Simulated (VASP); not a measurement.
# AlCr2Si2 (Cmmm) in VASP: single point with r2SCAN

Aim: the single point of AlCr2Si2 with r2SCAN.

Everything below comes from runs of VASP 6.6.1. Logs are shortened: lines on timing, memory, paths and dates and some standing lists are left out, and cuts for length are marked.

## 1. The cell of the first run

It takes space group Cmmm (No. 65, orthorhombic). The conventional cell has a = 3.280 Å, b = 12.339 Å, c = 3.313 Å, α = 90.00°, β = 90.00°, γ = 90.00°. Cr (site symmetry m2m) has 6 Si at 2.44 to 2.46 Å and 4 Al at 2.95 Å and 6 Cr at 3.03 to 3.31 Å within 3.4 Å. Within 3.4 Å of Al (site symmetry mmm) lie 2 Si at 2.54 Å and 8 Cr at 2.95 Å and 4 Al at 3.28 to 3.31 Å. Si (site symmetry m2m) has 2 Si at 1.97 Å and 6 Cr at 2.44 to 2.46 Å and 1 Al at 2.54 Å within 2.6 Å.

## 2. Single point, r2SCAN

The input, POSCAR:

```
AlCr2Si2
1.0
    3.2796460000      0.0000000000      0.0000000000
    1.6398230000     -6.1696710000      0.0000000000
    0.0000000000      0.0000000000     -3.3133660000
Cr Al Si
2 1 2
Direct
    0.1468600000      0.7062800000      0.0000000000
    0.8531400000      0.2937200000      0.0000000000
    0.5000000000      0.0000000000      0.5000000000
    0.2940100000      0.4119800000      0.5000000000
    0.7059900000      0.5880200000      0.5000000000
```

The input, INCAR.step1:

```
SYSTEM = AlCr2Si2
ALGO = Normal
EDIFF = 1E-4
ENCUT = 520
GGA = PE
ISMEAR = -1
LASPH = .True.
LCHARG = .False.
LREAL = .False.
LWAVE = .True.
NBANDS = 26
NELM = 60
PREC = Accurate
SIGMA = 0.1
```

The input, INCAR.step2:

```
SYSTEM = AlCr2Si2
ALGO = Normal
EDIFF = 1E-7
ENCUT = 520
ISIF = 2
ISMEAR = -1
ISTART = 1
LASPH = .True.
LCHARG = .False.
LMIXTAU = .True.
LREAL = .False.
LWAVE = .False.
METAGGA = R2SCAN
NBANDS = 26
NELM = 60
PREC = Accurate
SIGMA = 0.1
```

The input, KPOINTS:

```
k-points
0
Gamma
  9 9 8
  0 0 0
```

Potentials or basis: VASP PAW PBE potentials, release 64 (Cr_pv, Al, Si).

Command:

```sh
$ cat potpaw_PBE.64/Cr_pv/POTCAR potpaw_PBE.64/Al/POTCAR potpaw_PBE.64/Si/POTCAR > POTCAR
$ cp INCAR.step1 INCAR
$ mpirun -np 1 vasp_std > vasp.out
$ cp INCAR.step2 INCAR
$ mpirun -np 1 vasp_std > vasp.out
```

OUTCAR:

```text
SYSTEM = AlCr2Si2
   EDIFF = 1E-7
   ENCUT = 520
   ISIF = 2
   ISMEAR = -1
   ISTART = 1
   LASPH = .True.
   LREAL = .False.
   METAGGA = R2SCAN
   NELM = 60
   PREC = Accurate

 ion  position               nearest neighbor table
   1  0.147  0.706  0.000-   5 2.44   5 2.44   5 2.44   5 2.44   4 2.46   4 2.46   3 2.95   3 2.95
                             3 2.95   3 2.95   2 3.03   2 3.03
   2  0.853  0.294  0.000-   4 2.44   4 2.44   4 2.44   4 2.44   5 2.46   5 2.46   3 2.95   3 2.95
                             3 2.95   3 2.95   1 3.03   1 3.03
   3  0.500  0.000  0.500-   4 2.54   5 2.54   1 2.95   1 2.95   2 2.95   2 2.95   1 2.95   2 2.95
                             1 2.95   2 2.95
   4  0.294  0.412  0.500-   5 1.97   5 1.97   2 2.44   2 2.44   2 2.44   2 2.44   1 2.46   1 2.46
                             3 2.54
   5  0.706  0.588  0.500-   4 1.97   4 1.97   1 2.44   1 2.44   1 2.44   1 2.44   2 2.46   2 2.46
                             3 2.54

  LATTYP: Found a base centered orthorhombic cell.
 ALAT       =     3.2796460000
 B/A-ratio  =     3.7624005762
 C/A-ratio  =     1.0102815975

  Lattice vectors:

 A1 = (   1.6398230000,   6.1696710000,   0.0000000000)
 A2 = (   1.6398230000,  -6.1696710000,   0.0000000000)
 A3 = (   0.0000000000,   0.0000000000,  -3.3133660000)

Analysis of symmetry for initial positions (statically):
=====================================================================
 Subroutine PRICEL returns:
 Original cell was already a primitive cell.

 Routine SETGRP: Setting up the symmetry group for a
 base centered orthorhombic supercell.

 Subroutine GETGRP returns: Found  8 space group operations
 (whereof  8 operations were pure point group operations)
 out of a pool of  8 trial point group operations.

The static configuration has the point symmetry D_2h.

Analysis of symmetry for dynamics (positions and initial velocities):
=====================================================================
 Subroutine PRICEL returns:
 Original cell was already a primitive cell.

 Routine SETGRP: Setting up the symmetry group for a
 base centered orthorhombic supercell.

 Subroutine GETGRP returns: Found  8 space group operations
 (whereof  8 operations were pure point group operations)
 out of a pool of  8 trial point group operations.

The dynamic configuration has the point symmetry D_2h.

 Subroutine INISYM returns: Found  8 space group operations
 (whereof  8 operations are pure point group operations),
 and found     1 'primitive' translations

----------------------------------------------------------------------------------------

                                     Primitive cell

  volume of cell :      67.0438

  direct lattice vectors                    reciprocal lattice vectors
     3.279646000  0.000000000  0.000000000     0.304910957  0.081041598  0.000000000
     1.639823000 -6.169671000  0.000000000     0.000000000 -0.162083197  0.000000000
     0.000000000  0.000000000 -3.313366000     0.000000000  0.000000000 -0.301807890

  length of vectors
     3.279646000  6.383874977  3.313366000     0.315497119  0.162083197  0.301807890

  position of ions in fractional coordinates (direct lattice)
     0.146860000  0.706280000  0.000000000
     0.853140000  0.293720000  0.000000000
     0.500000000  0.000000000  0.500000000
     0.294010000  0.411980000  0.500000000
     0.705990000  0.588020000  0.500000000

  ion indices of the primitive-cell ions
   primitive index   ion index
                 1           1
                 2           2
                 3           3
                 4           4
                 5           5

----------------------------------------------------------------------------------------

 KPOINTS: k-points

Automatic generation of k-mesh.
 Grid dimensions read from file:
 generate k-points for:    9    9    8

 Generating k-lattice:

  Cartesian coordinates                     Fractional coordinates (reciprocal lattice)
     0.033878995  0.009004622  0.000000000     0.111111111  0.000000000  0.000000000
     0.000000000 -0.018009244  0.000000000     0.000000000  0.111111111  0.000000000
     0.000000000  0.000000000 -0.037725986     0.000000000  0.000000000  0.125000000

  Length of vectors
     0.035055235  0.018009244  0.037725986

  Shift w.r.t. Gamma in fractional coordinates (k-lattice)
     0.000000000  0.000000000  0.000000000

 Subroutine IBZKPT returns following result:
 ===========================================

 Found    125 irreducible k-points:

 Following reciprocal coordinates:
            Coordinates               Weight
  0.000000  0.000000  0.000000      1.000000
  0.111111 -0.000000  0.000000      4.000000
  0.222222 -0.000000  0.000000      4.000000
  0.333333 -0.000000  0.000000      4.000000
  0.444444 -0.000000  0.000000      4.000000
  0.000000  0.111111  0.000000      2.000000
[... 16 lines left out ...]
 -0.111111  0.333333  0.000000      4.000000
  0.000000  0.444444  0.000000      2.000000
 [... further k-points ...]
   k-points           NKPTS =    125   k-points in BZ     NKDIM =    125   number of bands    NBANDS=     26
   number of dos      NEDOS =    301   number of ions     NIONS =      5
   total plane-waves  NPLWV =  32256
   dimension x,y,z NGX =    24 NGY =   48 NGZ =   28
   dimension x,y,z NGXF=    48 NGYF=   96 NGZF=   56
   ions per type =               2   1   2
   NGX,Y,Z   is equivalent  to a cutoff of  12.17, 12.50, 14.05 a.u.
   NGXF,Y,Z  is equivalent  to a cutoff of  24.33, 25.00, 28.10 a.u.
 SYSTEM =  AlCr2Si2
   PREC   = accura    normal or accurate (medium, high low for compatibility)
   ISTART =      1    job   : 0-new  1-cont  2-samecut
   ICHARG =      0    charge: 1-file 2-atom 10-const
   ISPIN  =      1    spin polarized calculation?
   LNONCOLLINEAR =      F non collinear calculations
   LSORBIT =      F    spin-orbit coupling
   LASPH  =      T    aspherical Exc in radial PAW
   ENCUT  =  520.0 eV  38.22 Ry    6.18 a.u.   6.10 11.87  6.16*2*pi/ulx,y,z
   NELM   =     60;   NELMIN=  2; NELMDL=  0     # of ELM steps
   EDIFF  = 0.1E-06   stopping-criterion for ELM
   LREAL  =      F    real-space projection
   EDIFFG = 0.1E-05   stopping-criterion for IOM
   NSW    =      0    number of steps for IOM
   IBRION =     -1    ionic relax: 0-MD 1-quasi-New 2-CG
   NFREE  =      0    steps in history (QN), initial steepest desc. (CG)
   ISIF   =      2    stress and relaxation
   ISYM   =      2    0-nonsym 1-usesym 2-fastsym
   POTIM  = 0.5000    time-step for ionic-motion
   TEBEG  =    0.0;   TEEND  =   0.0 temperature during run
   PSTRESS=    0.0 pullay stress
   NELECT =      35.0000    total number of electrons
   NUPDOWN=      -1.0000    fix difference up-down
   EMIN   =  10.00;   EMAX   =-10.00  energy-range for DOS
   EFERMI =   0.00;   METHOD = LEGACY
   ISMEAR =    -1;   SIGMA  =   0.10  broadening in eV -4-tet -1-fermi 0-gaus
   EFERMI_NEDOS =   21; number of points for ismear=-14 and -15
   IALGO  =     38    algorithm
   IMIX   =      4    mixing-type and parameters
     AMIX     =   0.40;   BMIX     =  1.00
     AMIX_MAG =   1.60;   BMIX_MAG =  1.00
  volume/ion in A,a.u.               =      13.41        90.49
  Fermi-wavevector in a.u.,A,eV,Ry     =   1.318190  2.491018 23.641826  1.737625
  Thomas-Fermi vector in A             =   2.448178
   LORBIT       =      0    0 simple, 1 ext, 2 COOP (PROOUT), +10 PAW based schemes
   METAGGA = R2SCAN    functional components
   LHFCALC =     F    Hartree Fock is set to
   AEXX    =    0.0000 exact exchange contribution
   IVDW    =     0    specifies the selected vdW correction
   LEPSILON=     F    determine dielectric tensor
   LRPA    =     F    only Hartree local field effects (RPA)
 non-spin polarized calculation
  energy-cutoff  :      520.00
  volume of cell :       67.04
 maximum number of plane-waves:      1828
   NGX = 13   NGY = 23   NGZ = 13

 number of electron      35.0000002 magnetization

 Free energy of the ion-electron system (eV)
  ---------------------------------------------------
  ext. energy  EPLUGINS =         0.00000000
  ---------------------------------------------------
  free energy    TOTEN  =       -51.29614294 eV

  energy without entropy =      -51.15912638  energy(sigma->0) =      -51.22763466

 E-fermi :  10.3912     XC(G=0): -12.6324

 val. band max:       10.3858074205   @ k =   0.0000   0.1111   0.1250
 cond. band min:      10.4013766167   @ k =   0.1111  -0.0000   0.3750
 fundamental gap:      0.0155691962
 Fermi energy:        10.3911792235

 k-point     1 :       0.0000    0.0000    0.0000
  band No.  band energies     occupation
      1     -34.5834      2.00000
      2     -34.5703      2.00000
      3     -34.5414      2.00000
      4     -34.5176      2.00000
      5     -34.5002      2.00000
      6     -34.4186      2.00000
[... 18 lines left out ...]
     25      14.1632      0.00000
     26      14.4386      0.00000

 k-point     2 :       0.1111   -0.0000    0.0000
  band No.  band energies     occupation
      1     -34.5825      2.00000
      2     -34.5702      2.00000
      3     -34.5467      2.00000
      4     -34.5272      2.00000
      5     -34.4938      2.00000
      6     -34.4199      2.00000
[... 18 lines left out ...]
     25      14.1688      0.00000
     26      14.3333      0.00000

 k-point     3 :       0.2222   -0.0000    0.0000
  band No.  band energies     occupation
      1     -34.5801      2.00000
      2     -34.5701      2.00000
      3     -34.5597      2.00000
      4     -34.5457      2.00000
      5     -34.4825      2.00000
      6     -34.4241      2.00000
[... 572 lines left out ...]
 k-point    23 :      -0.1111    0.3333    0.0000
  band No.  band energies     occupation
      1     -34.5822      2.00000
      2     -34.5706      2.00000
      3     -34.5471      2.00000
      4     -34.5265      2.00000
      5     -34.4892      2.00000
      6     -34.4249      2.00000
[... 18 lines left out ...]
     25      14.1063      0.00000
     26      14.4111      0.00000

 k-point    24 :       0.0000    0.4444    0.0000
  band No.  band energies     occupation
      1     -34.5830      2.00000
      2     -34.5707      2.00000
      3     -34.5418      2.00000
      4     -34.5172      2.00000
      5     -34.4946      2.00000
      6     -34.4244      2.00000
[... 18 lines left out ...]
     25      14.1079      0.00000
     26      14.3959      0.00000

 [... further k-points ...]

------------------------ aborting loop because EDIFF is reached ----------------------------------------

  FORCE on cell =-STRESS in cart. coord.  units (eV):
  Direction    XX          YY          ZZ          XY          YZ          ZX
  --------------------------------------------------------------------------------------
  -------------------------------------------------------------------------------------
  Total       13.9931243      3.1261703     -7.7003312     -0.0000000      0.0000000      0.0000000
  in kB      334.4004770     74.7076081   -184.0185492     -0.0000000      0.0000000      0.0000000
  external PRESSURE =      75.0298453 kB  Pullay stress =       0.0000000 kB

 VOLUME and BASIS-vectors are now :
 -----------------------------------------------------------------------------
  energy-cutoff  :      520.00
  volume of cell :       67.04
      direct lattice vectors                 reciprocal lattice vectors
     3.279646000  0.000000000  0.000000000     0.304910957  0.081041598  0.000000000
     1.639823000 -6.169671000  0.000000000     0.000000000 -0.162083197  0.000000000
     0.000000000  0.000000000 -3.313366000     0.000000000  0.000000000 -0.301807890

 POSITION                                       TOTAL-FORCE (eV/Angst)
 -----------------------------------------------------------------------------------
      1.63982     -4.35752      0.00000         0.000000     -0.185772      0.000000
      3.27965     -1.81216      0.00000         0.000000      0.185772     -0.000000
      1.63982      0.00000     -1.65668         0.000000      0.000000      0.000000
      1.63982     -2.54178     -1.65668         0.000000      7.491121      0.000000
      3.27965     -3.62789     -1.65668        -0.000000     -7.491121     -0.000000
 -----------------------------------------------------------------------------------
    total drift:                                0.000000      0.000000      0.000000

  FREE ENERGIE OF THE ION-ELECTRON SYSTEM (eV)
  ---------------------------------------------------
  free  energy   TOTEN  =       -51.2961429410 eV

  energy  without entropy=      -51.1591263769  energy(sigma->0) =      -51.22763466
```

Wall time 6.7 min (1 thread of Intel Xeon Platinum 8488C (Sapphire Rapids), shared host); peak memory 0.32 GiB.

Results:

```
Free energy            : -51.2961 eV
Pressure               : 7.5 GPa
Largest force          : 7.491 eV/Å
Band gap on the k mesh : zero (an odd number of electrons rules out a gap without spin polarisation)
```

Forces on the atoms (eV/Å):
```
Cr   0.000 -0.186  0.000
Cr   0.000  0.186  0.000
Al   0.000  0.000  0.000
Si   0.000  7.491  0.000
Si   0.000 -7.491  0.000
```

Levels at points of the mesh, in eV from the Fermi level:
| k point | band 13 | band 14 | band 15 | band 16 | band 17 | band 18 | band 19 | band 20 | band 21 | band 22 |
| --- | --- | --- | --- | --- | --- | --- | --- | --- | --- | --- |
| (0.00, 0.00, 0.00) | -3.17 | -2.40 | -1.19 | -0.64 | -0.42 | -0.07 | 0.02 | 0.47 | 0.77 | 2.99 |
| (0.00, 0.00, 0.50) | -3.48 | -2.26 | -2.13 | -1.38 | -1.34 | 0.16 | 0.28 | 0.44 | 1.39 | 1.65 |

Caveat: the cell stands under pressure; the PAW data sets were made with another functional, which shifts forces and pressure a little; the run has no spin polarisation. Spin polarisation is off, so any magnetic state and its effect on volume and gap are missing.
